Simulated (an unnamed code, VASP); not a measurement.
# WSe2: VASP beside the unnamed code

INCAR

```
PREC     = Accurate       # precision mode
ENCUT    = 520            # plane-wave cutoff, eV
EDIFF    = 1E-7           # SCF threshold, eV
ISMEAR   = 0              # smearing method
SIGMA    = 0.05           # smearing width, eV
LREAL    = False          # projectors in reciprocal space
LASPH    = True           # aspherical terms in the spheres
NELM     = 60             # most SCF steps
ALGO     = Normal         # electronic algorithm
ISIF     = 2              # what is computed and relaxed
LWAVE    = False          # write WAVECAR
LCHARG   = False          # write CHGCAR
GGA      = PE             # functional
IVDW     = 12             # dispersion correction
NBANDS   = 20             # bands
```

KPOINTS

```
Automatic mesh
0
Gamma
  9 9 4
```

POSCAR

```
WSe2
1.0
    3.4047345873      0.0000000000      0.0000000000
   -1.7023672936      2.6646181721      0.0000000000
    0.0000000000      0.0000000000      7.1688500340
W Se
1 2
Direct
    0.0000000000      0.0000000000      0.0000000000
    0.3333333333      0.6666666667      0.2405528385
    0.3333333333      0.6666666667      0.7594471615
```

Input for the unnamed code:

```yaml
crystal:
  lattice:
    - [3.4047345873, 0.0, 0.0]
    - [-1.7023672936, 2.6646181721, 0.0]
    - [0.0, 0.0, 7.168850034]
  atoms:
    - { symbol: W, position: [0.0, 0.0, 0.0] }
    - { symbol: Se, position: [0.3333333333, 0.6666666667, 0.2405528385] }
    - { symbol: Se, position: [0.3333333333, 0.6666666667, 0.7594471615] }
basis:
  ecutwfc: 420
kpoints:
  mp_grid: { grid: [9, 9, 4] }
hamiltonian:
  xc: pbe
  pseudopotentials: { kind: paw, paw: { folder: soft_1 } }
  dispersion: d3bj
scf:
  occupations: { method: gaussian, width: 0.05 }
output:
  forces: true
  stress: true
  eigenvalues: true
```

Change from the starting cell: strain +e along x and -e along y +0.0500, strain +e along z and -e/2 along x and y +0.0233.

Alike in both runs: task single point; functional PBE; dispersion D3(BJ); k mesh 9 × 9 × 4; occupations gaussian, width 0.05 eV; no spin polarisation.

```csv
,VASP,unnamed code
version,VASP 6.6.1,unnamed code
potentials or method,"VASP PAW PBE potentials, release 64 (W_sv, Se)","scalar-relativistic, plane waves, PAW"
plane-wave cutoff (eV),520,420
valence electrons in the cell,26,46
```

The unnamed code gave:

```
gap on the k mesh at the Fermi level (eV)                     : 1.16
least direct gap on the mesh (eV)                             : 1.70
pressure (GPa)                                                : 0.7
traceless stress, the component that is largest in VASP (GPa) : 10.43
rms of the force components (eV/Å)                            : 0.359
```

Question: Which values does VASP return?

Answer: gap on the k mesh at the Fermi level (eV): 1.16; least direct gap on the mesh (eV): 1.70; pressure (GPa): 1.0; traceless stress, the component that is largest in VASP (GPa): 10.40; rms of the force components (eV/Å): 0.354.

Atom by atom the forces differ by 0.022 eV/Å (rms over components). VASP's potentials hold 26 valence electrons a cell and the unnamed code's 46, so a difference there can come from the potentials and not from the codes.

Neither program's run includes spin-orbit coupling.

Cost of the runs:

- unnamed code: 22 s of wall time on 1 thread of an Arm Neoverse N1, started by `dft run input.yaml --threads 1 --pin off --max-ram 2048MiB --backend cpu --events-out ev --progress --plain --runs-dir out`.

Each run was timed once on a shared host, so it is rough. A time includes anything else that the run computed. The unnamed code was a development build. These times show the scale of the cost.
